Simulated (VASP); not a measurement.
Input of a VASP 6.6.1 run:

Contents of INCAR:

```
  ALGO = Normal
  EDIFF = 1E-6
  ENCUT = 500
  GGA_COMPAT = False
  ISIF = 2
  ISMEAR = 0
  LASPH = True
  LCHARG = True
  LELF = True
  LREAL = False
  LVHAR = True
  LWAVE = False
  NBANDS = 11
  NELM = 120
  PREC = Accurate
  SIGMA = 0.1
```

KPOINTS

```
k-points
0
Gamma
  10 10 10
```

POSCAR

```
Ba
1.0
   -2.3817091328      2.3817091328      2.3817091328
    2.3817091328     -2.3817091328      2.3817091328
    2.3817091328      2.3817091328     -2.3817091328
Ba
1
Direct
    0.0000000000      0.0000000000      0.0000000000
```

Potentials or basis: VASP PAW LDA potentials, release 64 (Ba_sv).

Launch:

```bash
$ cat potpaw_LDA.64/Ba_sv/POTCAR > POTCAR
$ mpirun -np 1 vasp_std > vasp.out
```

Q: Predict the band gap on the k mesh.

A: Zero (bands 5 and 6 overlap by 1.22 eV).

Q: Predict the pressure.

A: 0.1 GPa.

Caveat: spin-orbit coupling is left out, which moves the levels of the heavy elements.

Time and hardware: the LDA single point behind this took 23 s of wall time on one MPI rank of Intel Xeon 8481C. The host was shared with other jobs.
